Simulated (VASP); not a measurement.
# Zr4AgS8 in VASP: notebook

Runs on Zr4AgS8. Level: LDA. Tasks: single point.

All numbers are computed with VASP 6.6.1; they aren't measurements. Logs are shortened: lines on timing, memory, paths and dates and some standing lists are left out, and cuts for length are marked.

### Step 1. The cell of the first run

The cell holds a slab with vacuum, 13 atoms: a = 7.360 Å, b = 7.360 Å, c = 15.900 Å, α = 90.00°, β = 90.00°, γ = 120.00°.

### Step 2. Single point, LDA, collinear spin, zero start

Contents of INCAR:

```
SYSTEM = Zr4AgS8
PREC = Accurate
ENCUT = 400
EDIFF = 1E-6
ISMEAR = -1
SIGMA = 0.02
LREAL = .False.
LASPH = .True.
NELM = 200
ALGO = Normal
ISIF = 2
LWAVE = .False.
LCHARG = .False.
ISPIN = 2
MAGMOM = 0 0 0 0 0 0 0 0 0 0 0 0 0
LORBIT = 11
LMAXMIX = 4
NBANDS = 70
GGA_COMPAT = .False.
NELMDL = -8
```

Contents of KPOINTS:

```
regular mesh
0
Gamma
  2 2 1
  0 0 0
```

Contents of POSCAR:

```
Zr4AgS8
1.0
    7.3600000000      0.0000000000      0.0000000000
   -3.6800000000      6.3739470000      0.0000000000
    0.0000000000      0.0000000000     15.9000000000
Zr S Ag
4 8 1
Direct
   -0.0044017241     -0.0176556222      0.1529386164
    0.0024737326      0.4920469216      0.1578832075
    0.4974258760     -0.0140034111      0.1578711950
    0.4984635664      0.4920553936      0.1579038365
    0.3106929294      0.1545301522      0.2503391824
    0.1662747140      0.3236426346      0.0687701258
    0.3343659486      0.6598476580      0.2485617610
    0.1699483741      0.8237144112      0.0672542138
    0.8527581025      0.1545518028      0.2503366667
    0.6664232167      0.3239600204      0.0720378616
    0.8319044015      0.6549088030      0.2500000000
    0.6626580455      0.8236965259      0.0672604403
    0.6240437903      1.2391794284      0.3170820755
```

Potentials or basis: VASP PAW LDA potentials, release 64 (Zr_sv, S, Ag).

Command:

```console
> cat potpaw_LDA.64/Zr_sv/POTCAR potpaw_LDA.64/S/POTCAR potpaw_LDA.64/Ag/POTCAR > POTCAR
> mpirun -np 1 vasp_std > vasp.out
```

OUTCAR:

```text
SYSTEM = Zr4AgS8
   PREC = Accurate
   ENCUT = 400
   EDIFF = 1E-6
   ISMEAR = -1
   LREAL = .False.
   LASPH = .True.
   NELM = 200
   ISIF = 2
   ISPIN = 2
   LORBIT = 11
   NELMDL = -8

 ion  position               nearest neighbor table
   1  0.996  0.982  0.153-  12 2.52   8 2.52   9 2.54   5 2.54   6 2.55  11 2.60   4 3.63   2 3.64
                             3 3.68   3 3.68   2 3.73   4 3.73
   2  0.002  0.492  0.158-  10 2.54   6 2.55   8 2.56   7 2.56  11 2.58   9 2.61  13 3.53   1 3.64
                             3 3.64   4 3.65   4 3.71   3 3.72   1 3.73
   3  0.497  0.986  0.158-   7 2.53   8 2.54  12 2.54  10 2.55   5 2.70   9 2.70  13 3.00   2 3.64
                             4 3.64   1 3.68   1 3.68   4 3.72   2 3.72
   4  0.498  0.492  0.158-  10 2.54   6 2.55  12 2.56   7 2.56  11 2.58   5 2.61  13 3.53   1 3.63
                             3 3.64   2 3.65   2 3.71   3 3.72   1 3.73
   5  0.311  0.155  0.250-  13 2.32   1 2.54   4 2.61   3 2.70
   6  0.166  0.324  0.069-   2 2.55   4 2.55   1 2.55
   7  0.334  0.660  0.249-   3 2.53   4 2.56   2 2.56
   8  0.170  0.824  0.067-   1 2.52   3 2.54   2 2.56
   9  0.853  0.155  0.250-  13 2.32   1 2.54   2 2.61   3 2.70
  10  0.666  0.324  0.072-   2 2.54   4 2.54   3 2.55
  11  0.832  0.655  0.250-   4 2.58   2 2.58   1 2.60  13 2.86
  12  0.663  0.824  0.067-   1 2.52   3 2.54   4 2.56
  13  0.624  0.239  0.317-   9 2.32   5 2.32  11 2.86   3 3.00   4 3.53   2 3.53

  LATTYP: Found a hexagonal cell.
 ALAT       =     7.3600000000
 C/A-ratio  =     2.1603260870

  Lattice vectors:

 A1 = (   7.3600000000,   0.0000000000,   0.0000000000)
 A2 = (  -3.6800000000,   6.3739470000,   0.0000000000)
 A3 = (   0.0000000000,   0.0000000000,  15.9000000000)

Analysis of symmetry for initial positions (statically):
=====================================================================
 Subroutine PRICEL returns:
 Original cell was already a primitive cell.

 Routine SETGRP: Setting up the symmetry group for a
 hexagonal supercell.

 Subroutine GETGRP returns: Found  1 space group operations
 (whereof  1 operations were pure point group operations)
 out of a pool of 24 trial point group operations.

The static configuration has the point symmetry C_1 .

Analysis of symmetry for dynamics (positions and initial velocities):
=====================================================================
 Subroutine PRICEL returns:
 Original cell was already a primitive cell.

 Routine SETGRP: Setting up the symmetry group for a
 hexagonal supercell.

 Subroutine GETGRP returns: Found  1 space group operations
 (whereof  1 operations were pure point group operations)
 out of a pool of 24 trial point group operations.

[... 447 lines left out ...]

 k-point     1 :       0.0000    0.0000    0.0000
  band No.  band energies     occupation
      1     -50.3836      1.00000
      2     -50.3689      1.00000
      3     -50.3252      1.00000
      4     -50.3172      1.00000
      5     -28.7396      1.00000
      6     -28.7387      1.00000
[... 261 lines left out ...]
     64       1.4561      0.00000
     65       1.5239      0.00000
 [bands above 65 left out]

------------------------ aborting loop because EDIFF is reached ----------------------------------------

  FORCE on cell =-STRESS in cart. coord.  units (eV):
  Direction    XX          YY          ZZ          XY          YZ          ZX
  --------------------------------------------------------------------------------------
  -------------------------------------------------------------------------------------
  Total       -3.5764131     -6.4465809     -0.2158963      0.0011168      0.9106304      0.0000714
  in kB       -7.6820101    -13.8470301     -0.4637377      0.0023988      1.9560022      0.0001534
  external PRESSURE =      -7.3309260 kB  Pullay stress =       0.0000000 kB

 VOLUME and BASIS-vectors are now :
 -----------------------------------------------------------------------------
  energy-cutoff  :      400.00
  volume of cell :      745.90
      direct lattice vectors                 reciprocal lattice vectors
     7.360000000  0.000000000  0.000000000     0.135869565  0.078444330  0.000000000
    -3.680000000  6.373947000  0.000000000     0.000000000  0.156888659  0.000000000
     0.000000000  0.000000000 15.900000000     0.000000000  0.000000000  0.062893082

 POSITION                                       TOTAL-FORCE (eV/Angst)
 -----------------------------------------------------------------------------------
      3.71258      6.26141      2.43172         0.000634     -0.028374     -0.015947
     -1.79253      3.13628      2.51034         0.003159     -0.034962      0.005100
      0.03259      6.28469      2.51015         0.000507     -0.023986      0.046497
      1.85793      3.13633      2.51067        -0.002962     -0.035279      0.004325
      1.71803      0.98497      3.98039        -0.012816     -0.053304      0.018120
      0.03278      2.06288      1.09345         0.000165     -0.022480     -0.023832
      0.03269      4.20583      3.95213        -0.000292     -0.038949      0.031616
     -1.78045      5.25031      1.06934         0.005243     -0.028086     -0.012121
      5.70755      0.98510      3.98035         0.012399     -0.053224      0.018367
      3.71270      2.06490      1.14540        -0.000244     -0.028557     -0.013538
      3.71275      4.17435      3.97500         0.000266     -0.019694      0.036993
      1.84596      5.25020      1.06944        -0.005931     -0.027980     -0.012303
      3.71278      1.52452      5.04161        -0.000129      0.394875     -0.083278
 -----------------------------------------------------------------------------------
    total drift:                                0.000257      0.000118     -0.000204

  FREE ENERGIE OF THE ION-ELECTRON SYSTEM (eV)
  ---------------------------------------------------
  free  energy   TOTEN  =       -95.0397925848 eV

  energy  without entropy=      -95.0240023226  energy(sigma->0) =      -95.03189745

 total charge

# of ion       s       p       d       tot
------------------------------------------
    1        2.173   6.017   1.523   9.713
    2        2.174   6.020   1.493   9.686
    3        2.169   6.015   1.504   9.688
    4        2.174   6.020   1.493   9.687
    5        1.327   2.424   0.000   3.751
    6        1.340   2.410   0.000   3.750
    7        1.339   2.414   0.000   3.753
    8        1.341   2.410   0.000   3.752
    9        1.327   2.424   0.000   3.751
   10        1.340   2.415   0.000   3.755
   11        1.336   2.407   0.000   3.742
   12        1.341   2.410   0.000   3.752
   13        0.355   0.285   9.262   9.903
--------------------------------------------------
tot         19.737  43.670  15.275  78.682

 magnetization (x)

# of ion       s       p       d       tot
------------------------------------------
    1       -0.000  -0.000  -0.000  -0.000
    2       -0.000  -0.000  -0.000  -0.000
    3       -0.000  -0.000  -0.000  -0.000
    4       -0.000  -0.000  -0.000  -0.000
    5       -0.000  -0.000   0.000  -0.000
    6       -0.000  -0.000   0.000  -0.000
    7       -0.000  -0.000   0.000  -0.000
    8        0.000  -0.000   0.000  -0.000
    9       -0.000  -0.000   0.000  -0.000
   10       -0.000  -0.000   0.000  -0.000
   11       -0.000  -0.000   0.000  -0.000
   12        0.000  -0.000   0.000  -0.000
   13        0.000  -0.000  -0.000  -0.000
--------------------------------------------------
tot         -0.000  -0.000  -0.000  -0.000
```

It took 8.9 min on 1 thread of Intel Xeon Platinum 8375C at 2.90GHz (Ice Lake), shared host; peak memory 0.57 GiB.

What came out:

```yaml
Free_energy: -95.0398 eV
Largest_force: 0.404 eV/Å
Net_moment: 0.00 μB per cell
Valence_electrons_inside_the_program's_atomic_spheres: Zr 9.71, 9.69 (each value once); S 3.75, 3.74 (each value once); Ag 9.90
```

Forces on the atoms (eV/Å):
```
Zr   0.001 -0.028 -0.016
Zr   0.003 -0.035  0.005
Zr   0.001 -0.024  0.046
Zr  -0.003 -0.035  0.004
S   -0.013 -0.053  0.018
S    0.000 -0.022 -0.024
S    0.000 -0.039  0.032
S    0.005 -0.028 -0.012
S    0.012 -0.053  0.018
S    0.000 -0.029 -0.014
S    0.000 -0.020  0.037
S   -0.006 -0.028 -0.012
Ag   0.000  0.395 -0.083
```

Caveat: the k points lie up to 0.49 Å⁻¹ apart.

### Step 3. Single point, LDA, collinear spin, zero start

Contents of INCAR:

```
SYSTEM = Zr4AgS8
  ALGO = Normal
  EDIFF = 1E-6
  ENCUT = 400
  GGA_COMPAT = .FALSE.
  ISIF = 2
  ISMEAR = -1
  ISPIN = 2
  LASPH = .TRUE.
  LCHARG = .FALSE.
  LMAXMIX = 4
  LORBIT = 11
  LREAL = .FALSE.
  LWAVE = .FALSE.
  MAGMOM = 0 0 0 0 0 0 0 0 0 0 0 0 0
  NBANDS = 70
  NELM = 200
  NELMDL = -8
  PREC = Accurate
  SIGMA = 0.02
```

Contents of KPOINTS:

```
k-points
0
G
  2 2 1
  0 0 0
```

Contents of POSCAR:

```
Zr4AgS8
1.0
    7.3600000000      0.0000000000      0.0000000000
   -3.6800000000      6.3739470000      0.0000000000
    0.0000000000      0.0000000000     15.9000000000
Zr S Ag
4 8 1
Direct
   -0.0034538710     -0.0111555681      0.1504745283
   -0.0015765910      0.4870900244      0.1610709434
    0.4961429063     -0.0153606549      0.1600070440
    0.4945556649      0.4885238299      0.1585908176
    0.3072681028      0.1352234338      0.2510235849
    0.1671688830      0.3258627660      0.0677310063
    0.3330313400      0.6501621366      0.2506954088
    0.1653056386      0.8174023097      0.0698484277
    0.8320543242      0.1498901701      0.2511028931
    0.6655312986      0.3182047168      0.0728049057
    0.8517504349      0.6832294024      0.2510672327
    0.6589613427      0.8163648050      0.0678326415
    0.6462915914      1.3483709544      0.3059897484
```

Potentials or basis: VASP PAW LDA potentials, release 64 (Zr_sv, S, Ag).

Command:

```console
> cat potpaw_LDA.64/Zr_sv/POTCAR potpaw_LDA.64/S/POTCAR potpaw_LDA.64/Ag/POTCAR > POTCAR
> mpirun -np 1 vasp_std > vasp.out
```

OUTCAR:

```text
SYSTEM = Zr4AgS8
   EDIFF = 1E-6
   ENCUT = 400
   ISIF = 2
   ISMEAR = -1
   ISPIN = 2
   LASPH = .TRUE.
   LORBIT = 11
   LREAL = .FALSE.
   NELM = 200
   NELMDL = -8
   PREC = Accurate

 ion  position               nearest neighbor table
   1  0.997  0.989  0.150-   8 2.52   6 2.52  11 2.52  12 2.52   5 2.55   9 2.62   2 3.66   3 3.67
                             4 3.67   4 3.69   3 3.70   2 3.70
   2  0.998  0.487  0.161-  10 2.54   8 2.56   7 2.57   6 2.57   9 2.58  11 2.62  13 3.23   4 3.65
                             3 3.66   1 3.66   3 3.70   1 3.70   4 3.71
   3  0.496  0.985  0.160-  10 2.54   8 2.55  12 2.57   7 2.57   9 2.59   5 2.61  13 3.29   4 3.65
                             2 3.66   1 3.67   1 3.70   2 3.70   4 3.71
   4  0.495  0.489  0.159-   7 2.53   6 2.54  12 2.54  10 2.57   5 2.69  11 2.71  13 2.99   3 3.65
                             2 3.65   1 3.67   1 3.69   2 3.71   3 3.71
   5  0.307  0.135  0.251-  13 2.35   1 2.55   3 2.61   4 2.69
   6  0.167  0.326  0.068-   1 2.52   4 2.54   2 2.57
   7  0.333  0.650  0.251-   4 2.53   2 2.57   3 2.57
   8  0.165  0.817  0.070-   1 2.52   3 2.55   2 2.56
   9  0.832  0.150  0.251-   2 2.58   3 2.59  13 2.60   1 2.62
[... 803 lines left out ...]
  energy  without entropy=      -95.1784403538  energy(sigma->0) =      -95.18477325

 total charge

# of ion       s       p       d       tot
------------------------------------------
    1        2.176   6.016   1.532   9.725
    2        2.171   6.018   1.495   9.684
    3        2.173   6.019   1.494   9.685
    4        2.167   6.014   1.503   9.684
    5        1.330   2.416   0.000   3.746
    6        1.341   2.409   0.000   3.750
    7        1.339   2.411   0.000   3.751
    8        1.340   2.412   0.000   3.753
    9        1.333   2.408   0.000   3.740
   10        1.341   2.410   0.000   3.751
   11        1.330   2.418   0.000   3.748
   12        1.341   2.410   0.000   3.751
   13        0.364   0.328   9.243   9.934
--------------------------------------------------
tot         19.745  43.689  15.266  78.701

 magnetization (x)

# of ion       s       p       d       tot
------------------------------------------
    1       -0.000  -0.000  -0.000  -0.000
    2        0.000  -0.000   0.000   0.000
    3        0.000  -0.000   0.000   0.000
    4        0.000  -0.000   0.000   0.000
    5       -0.000  -0.000   0.000  -0.000
    6        0.000   0.000   0.000   0.000
    7       -0.000  -0.000   0.000  -0.000
    8        0.000  -0.000   0.000  -0.000
    9       -0.000  -0.000   0.000  -0.000
   10        0.000  -0.000   0.000  -0.000
   11       -0.000  -0.000   0.000  -0.000
   12        0.000   0.000   0.000   0.000
   13        0.000   0.000   0.000   0.000
--------------------------------------------------
tot          0.000  -0.000   0.000   0.000
```

OSZICAR:

```text
N       E                     dE             d eps       ncg     rms          rms(c)
DAV:   1     0.837799263303E+03    0.83780E+03   -0.41222E+04  1288   0.102E+03
DAV:   2    -0.177380589756E+01   -0.83957E+03   -0.81899E+03  1430   0.284E+02
[... 21 lines left out ...]
DAV:  24    -0.951910556702E+02   -0.61143E-04   -0.21575E-06  1104   0.266E-03    0.281E-03
DAV:  25    -0.951910872736E+02   -0.31603E-04   -0.10777E-06   928   0.180E-03    0.116E-03
DAV:  26    -0.951910974022E+02   -0.10129E-04   -0.33761E-07   920   0.101E-03    0.506E-04
DAV:  27    -0.951911009939E+02   -0.35917E-05   -0.97799E-08   832   0.632E-04    0.318E-04
DAV:  28    -0.951911046958E+02   -0.37019E-05   -0.24416E-07   880   0.639E-04    0.145E-04
DAV:  29    -0.951911057592E+02   -0.10634E-05   -0.63381E-08   832   0.382E-04    0.204E-04
DAV:  30    -0.951911061538E+02   -0.39460E-06   -0.38375E-08   784   0.283E-04
   1 F= -.95191106E+02 E0= -.95184773E+02  d E =-.126658E-01  mag=    -0.0000
```

Run time: 9.8 min. Hardware: 1 thread of Intel Xeon Platinum 8375C at 2.90GHz (Ice Lake), shared host; peak memory 0.57 GiB.

Results:

```yaml
Free_energy: -95.1911 eV
Largest_force: 0.611 eV/Å
Net_moment: 0.00 μB per cell
Valence_electrons_inside_the_program's_atomic_spheres: Zr 9.72, 9.68, 9.69 (each value once); S 3.75, 3.74 (each value once); Ag 9.93
```

Forces on the atoms (eV/Å):
```
Zr   0.003  0.002 -0.005
Zr  -0.037  0.046  0.017
Zr  -0.033  0.028  0.033
Zr  -0.036  0.048  0.016
S   -0.087  0.086  0.018
S   -0.052  0.039 -0.013
S   -0.038  0.045  0.049
S   -0.017  0.023 -0.022
S    0.041  0.016  0.045
S   -0.029  0.036 -0.007
S   -0.083  0.010  0.015
S   -0.057  0.043 -0.020
Ag   0.425 -0.421 -0.126
```

Levels at points of the mesh, in eV from the Fermi level:
Spin up:
```
           k point  band 49  band 50  band 51  band 52  band 53  band 54  band 55  band 56  band 57  band 58
(0.00, 0.00, 0.00)    -2.16    -2.07    -2.03    -1.17    -1.08    -0.05    -0.03     0.02     0.45     0.47
(0.50, 0.00, 0.00)    -2.17    -2.05    -1.94    -1.76    -1.63     0.24     0.29     0.98     1.02     1.17
(0.00, 0.50, 0.00)    -2.16    -2.06    -1.95    -1.76    -1.63     0.23     0.29     0.98     1.04     1.19
(0.50, 0.50, 0.00)    -2.18    -2.00    -1.82    -1.71    -1.64     0.20     0.32     0.95     1.01     1.18
```
Spin down:
```csv
k point,band 51,band 52,band 53,band 54,band 55,band 56
"(0.00, 0.00, 0.00)",-2.03,-1.17,-1.08,-0.05,-0.03,0.02
"(0.50, 0.00, 0.00)",-1.94,-1.76,-1.63,0.24,0.29,0.98
"(0.00, 0.50, 0.00)",-1.95,-1.76,-1.63,0.23,0.29,0.98
"(0.50, 0.50, 0.00)",-1.82,-1.71,-1.64,0.20,0.32,0.95
```

Caveat: the k points lie up to 0.49 Å⁻¹ apart.
